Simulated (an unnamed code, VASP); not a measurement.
## Two plane-wave programs on Si23C24

```xyz
47
Lattice="-6.1556 0.0000 0.0000 -3.0778 -5.3350 0.0000 -3.0778 0.0000 15.1219" Properties=species:S:1:pos:R:3 pbc="T T T"
Si   -6.1554   -0.8581   13.0357
Si  -10.7444   -3.5732   13.0356
Si   -7.7219   -3.5728   13.0356
Si   -9.2331   -4.4476    5.4076
Si   -6.1553   -4.4515    5.3980
Si   -7.6974   -1.7756    5.3984
Si   -4.6131   -1.7757    5.3985
Si   -9.2330   -2.6686    7.9232
Si   -6.1552   -2.6683    7.8768
Si   -7.6938   -0.0009    7.9244
Si   -4.6166   -0.0009    7.9244
Si   -6.1554   -2.6616    0.3789
Si   -3.0775   -2.6684    0.3883
Si   -7.7000   -5.3383    0.3773
Si   -4.6104   -5.3383    0.3772
Si   -9.2330   -4.4467   10.4614
Si   -6.1551   -4.4287   10.4233
Si   -7.6787   -1.7881   10.4227
Si   -4.6316   -1.7881   10.4224
Si   -6.1553   -0.8884    2.8835
Si   -3.0775   -0.8872    2.8924
Si   -7.6930   -3.5581    2.8991
Si   -4.6176   -3.5582    2.8990
C    -9.2330   -2.6696    9.8337
C    -6.1552   -2.6688    9.7360
C   -10.7714   -5.3358    9.8345
C    -7.6946   -5.3356    9.8345
C    -6.1553   -2.6738    2.2857
C    -3.0775   -2.6680    2.2772
C    -4.6113    0.0041    2.2825
C    -1.5437    0.0041    2.2824
C    -9.2331   -0.8904   15.0182
C    -6.1552   -0.8863   14.8917
C   -10.7686   -3.5591   14.8914
C    -7.6977   -3.5590   14.8914
C    -9.2330   -4.4470    7.3025
C    -6.1552   -4.4546    7.2852
C    -7.7007   -1.7745    7.2857
C    -4.6098   -1.7745    7.2857
C    -9.2330   -4.4470   12.3606
C    -6.1553   -4.1824   12.2775
C    -7.4658   -1.9112   12.2770
C    -4.8455   -1.9118   12.2768
C    -6.1552   -0.8885    4.7811
C    -3.0774   -0.8909    4.7750
C    -7.6960   -3.5565    4.7882
C    -4.6145   -3.5565    4.7882
```

Alike in both runs: task single point; functional PBE; k mesh 2 × 2 × 2; occupations gaussian, width 0.05 eV; collinear spin.

|  | VASP | unnamed code |
| --- | --- | --- |
| version | VASP 6.6.1 | unnamed code |
| potentials or method | VASP PAW PBE potentials, release 64 (Si, C) | scalar-relativistic, plane waves, PAW |
| plane-wave cutoff (eV) | 520 | 420 |
| valence electrons in the cell | 188 | 188 |

```csv
,VASP,unnamed code,unnamed code less VASP
gap on the k mesh at the Fermi level (eV),0.41,0.41,-0.002
rms of the force components (eV/Å),0.005,0.005,-0.0004
```

Atom by atom the forces differ by 0.003 eV/Å (rms over components). The unnamed code's warnings: stability check not made.

The k mesh is coarse, so the values compare programs but aren't converged.

How long it took:

- unnamed code: 45 s of wall time on 4 threads of an Arm Neoverse N1, started by `dft run input.yaml --threads 4 --pin off --max-ram 10240MiB --backend cpu --events-out ev --progress --plain --runs-dir out`.

Each time is that of a single run on a shared host, so it is rough. A time includes anything else that the run computed. The unnamed code was a development build. These times show the scale of the cost.
